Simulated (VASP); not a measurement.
A run of VASP 6.6.1:

Contents of INCAR:

```
SYSTEM = MnAlGe
ALGO = Normal ; EDIFF = 1E-6
ENCUT = 500 ; GGA = CA
GGA_COMPAT = .False. ; ISIF = 2
ISMEAR = 0 ; ISPIN = 2
LASPH = .True. ; LCHARG = .True.
LELF = .True. ; LMAXMIX = 4
LORBIT = 11 ; LREAL = .False.
LVHAR = .True. ; LWAVE = .False.
MAGMOM = 1.69 1.69 0 0 0 0 ; NBANDS = 43
NELM = 200 ; PREC = Accurate
SIGMA = 0.05
```

File KPOINTS:

```
k-points
0
Gamma
  10 10 8
  0 0 0
```

Contents of POSCAR:

```
MnAlGe
1.0
    3.7983314301      0.0000000000      0.0000000000
    0.0000000000      3.7983314301      0.0000000000
    0.0000000000      0.0000000000      5.6945240796
Mn Al Ge
2 2 2
Direct
    0.0000000000      0.0000000000      0.0000000000
    0.5000000000      0.5000000000      0.0000000000
    0.5000000000      0.0000000000      0.7081345767
    0.0000000000      0.5000000000      0.2918654233
    0.5000000000      0.0000000000      0.2714879425
    0.0000000000      0.5000000000      0.7285120575
```

Potentials or basis: VASP PAW LDA potentials, release 64 (Mn_pv, Al, Ge_d).

The run is started by

```sh
$ cat potpaw_LDA.64/Mn_pv/POTCAR potpaw_LDA.64/Al/POTCAR potpaw_LDA.64/Ge_d/POTCAR > POTCAR
$ mpirun -np 1 vasp_std > vasp.out
```

Hardware: 1 thread of Intel(R) Xeon(R) Platinum 8259CL CPU @ 2.50GHz (Skylake/Cascade Lake), with other jobs on the host.

**Question.** Estimate the wall time of this run.

**Answer.** Run time: 9.9 min on 1 thread of Intel(R) Xeon(R) Platinum 8259CL CPU @ 2.50GHz (Skylake/Cascade Lake) (shared host), peak memory 0.53 GiB. Counts: scf iterations 15, k points 105.
